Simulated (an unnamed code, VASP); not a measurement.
## One calculation of BaO, two programs

```
Ba O
1.0
     0.00000    2.75000    2.75000
     2.75000    0.00000    2.75000
     2.75000    2.75000    0.00000
Ba O
1 1
Direct
  0.00000 0.00000 0.00000
  0.50000 0.50000 0.50000
```

Alike in both runs: task single point; functional LDA; k mesh 8 × 8 × 8; occupations fermi-dirac, width 0.05 eV; no spin polarisation.

```csv
,VASP,unnamed code
version,VASP 6.6.1,unnamed code
potentials or method,"VASP PAW LDA potentials, release 64 (Ba_sv, O)",unnamed-code PAW
plane-wave cutoff (eV),600,420
valence electrons in the cell,16,16
```

|  | VASP | unnamed code | unnamed code less VASP |
| --- | --- | --- | --- |
| gap on the k mesh at the Fermi level (eV) | 1.75 | 1.83 | +0.080 |
| least direct gap on the mesh (eV) | 1.75 | 1.83 | +0.080 |
| pressure (GPa) | -1.0 | -2.9 | -1.89 |

LDA's correlation is that of Perdew and Zunger in VASP and of Perdew and Wang (1992) in the unnamed code.

Spin-orbit coupling is off throughout.

Time and hardware:

- unnamed code: 1.1 s of wall time on 2 threads of an AMD EPYC 7R43 (Zen 3), started by `dft run input.yaml --threads 2 --pin off --max-ram 5632MiB --backend cpu --events-out ev --progress --plain --runs-dir out`.

Each time is that of a single run on a shared host, so it is rough. A run may also have computed things that aren't shown. The unnamed code was a development build. These times show the scale of the cost.
